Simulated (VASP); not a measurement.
Here is a VASP 6.6.1 calculation.

File INCAR:

```
SYSTEM = SnMo2
PREC     = Accurate       ! precision mode
ENCUT    = 520            ! plane-wave cutoff, eV
EDIFF    = 1E-6           ! SCF threshold, eV
ISMEAR   = 0              ! smearing method
SIGMA    = 0.1            ! smearing width, eV
LREAL    = .FALSE.        ! projectors in reciprocal space
LASPH    = .TRUE.         ! aspherical terms in the spheres
NELM     = 80             ! most SCF steps
ALGO     = Fast           ! electronic algorithm
ISIF     = 2              ! what is computed and relaxed
LWAVE    = .FALSE.        ! write WAVECAR
LCHARG   = .TRUE.         ! write CHGCAR
GGA      = PE             ! functional
LELF     = .TRUE.         ! ELF
LVHAR    = .TRUE.       
NBANDS   = 51             ! bands
```

The input KPOINTS:

```
regular mesh
0
G
  4 4 6
  0 0 0
```

File POSCAR:

```
SnMo2
1.0
    5.5128823282      0.0000000000      0.0000000000
    0.0000000000      5.6807425273      0.0000000000
    0.0000000000      0.0000000000      3.7105938748
Sn Mo
2 4
Direct
    0.5000000000      0.5000000000      0.5000000000
    0.0000000000      0.0000000000      0.0000000000
    0.2250000000      0.8250000000      0.5000000000
    0.7250000000      0.6750000000      0.0000000000
    0.7750000000      0.1750000000      0.5000000000
    0.2750000000      0.3250000000      0.0000000000
```

Potentials or basis: VASP PAW PBE potentials, release 64 (Sn_d, Mo_sv).

The run is started by

```bash
$ cat potpaw_PBE.64/Sn_d/POTCAR potpaw_PBE.64/Mo_sv/POTCAR > POTCAR
$ mpirun -np 1 vasp_std > vasp.out
```

Q: Estimate the largest force.

A: 1.414 eV/Å.

Q: What does it give for the pressure?

A: 33.2 GPa.

Q: Estimate the band gap on the k mesh.

A: Zero (bands 42 and 43 overlap by 0.59 eV).

Stress tensor (GPa, compression positive):
```
29.59  0.00  0.00
 0.00 36.46  0.00
 0.00  0.00 33.58
```

Caveat: the stress differs along the axes, from 30 to 36 GPa; spin-orbit coupling is left out, which moves the levels of the heavy elements; forces of over 1 eV/Å act on the atoms, so gaps and moduli don't describe the material at rest.

The PBE single point behind this (6 atoms in its input) took 8.2 min (wall time) on one MPI rank of Intel Xeon 8259CL. The host was shared with other jobs.
